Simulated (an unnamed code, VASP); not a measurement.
HfS2N2: VASP beside the unnamed code

File INCAR:

```
SYSTEM = HfS2N2
ALGO = Normal
DIPOL = 0.5 0.5 0.350
EDIFF = 1E-6
ENCUT = 520
GGA = PE
GGA_COMPAT = .FALSE.
IDIPOL = 3
ISIF = 2
ISMEAR = 0
IVDW = 12
LASPH = .TRUE.
LCHARG = .FALSE.
LDIPOL = .TRUE.
LREAL = .FALSE.
LWAVE = .FALSE.
NBANDS = 24
NELM = 120
NELMDL = -8
PREC = Accurate
SIGMA = 0.05
```

File KPOINTS:

```
k-points
0
G
  9 9 1
  0 0 0
```

File POSCAR:

```
HfS2N2
1.0
    3.5128933307      0.0000000000      0.0000000000
   -1.7564466654      3.0422548652      0.0000000000
    0.0000000000      0.0000000000     21.6400026297
Hf S N
1 2 2
Direct
    0.0000000000      0.0000000000      0.2573937448
    0.3333333333      0.6666666667      0.3299446286
    0.3333333333      0.6666666667      0.1848428611
    0.3333333333      0.8333333333      0.4639557028
    0.3333333333      0.8333333333      0.5147874896
```

Input for the unnamed code:

```yaml
crystal:
  lattice:
    - [3.5128933307, 0.0, 0.0]
    - [-1.7564466654, 3.0422548652, 0.0]
    - [0.0, 0.0, 21.6400026297]
  atoms:
    - { symbol: Hf, position: [0.0, 0.0, 0.2573937448] }
    - { symbol: S, position: [0.3333333333, 0.6666666667, 0.3299446286] }
    - { symbol: S, position: [0.3333333333, 0.6666666667, 0.1848428611] }
    - { symbol: "N", position: [0.3333333333, 0.8333333333, 0.4639557028] }
    - { symbol: "N", position: [0.3333333333, 0.8333333333, 0.5147874896] }
basis:
  ecutwfc: 420
kpoints:
  mp_grid: { grid: [9, 9, 1] }
hamiltonian:
  xc: pbe
  pseudopotentials: { kind: paw, paw: { folder: soft_1 } }
  dispersion: d3bj
scf:
  occupations: { method: gaussian, width: 0.05 }
output:
  forces: true
  eigenvalues: true
efield:
  axis: 3
  dipole_correction: true
  ramp_width: 0.04
```

Alike in both runs: task single point; functional PBE; dispersion D3(BJ); k mesh 9 × 9 × 1; occupations gaussian, width 0.05 eV; no spin polarisation.

|  | VASP | unnamed code |
| --- | --- | --- |
| version | VASP 6.6.1 | unnamed code |
| potentials or method | VASP PAW PBE potentials, release 64 (Hf_pv, S, N), cutoff 520 eV | scalar-relativistic, plane waves, PAW |
| valence electrons in the cell | 32 | 48 |

```csv
,VASP,unnamed code,unnamed code less VASP
gap on the k mesh at the Fermi level (eV),1.02,1.01,-0.010
least direct gap on the mesh (eV),1.36,1.35,-0.013
rms of the force components (eV/Å),0.731,0.147,-0.5837
```

Atom by atom the forces differ by 0.658 eV/Å (rms over components). One of these differences is far larger than is usual between the two programs; its cause wasn't traced. VASP's potentials hold 32 valence electrons a cell and the unnamed code's 48, so a difference there can come from the potentials and not from the codes.

Spin-orbit coupling is off throughout. Noted on VASP's run: the standard files for N, O and F lose accuracy on very short bonds.

Run times:

- unnamed code: 20 s of wall time on 1 thread of an Intel Xeon 6975P-C (Granite Rapids), started by `dft run input.yaml --threads 1 --pin off --max-ram 3072MiB --backend cpu --events-out ev --progress --plain --runs-dir out`.

Each time is that of a single run on a shared host, so it is rough. A run may also have computed things that aren't shown. The unnamed code was a development build. These times show the scale of the cost.
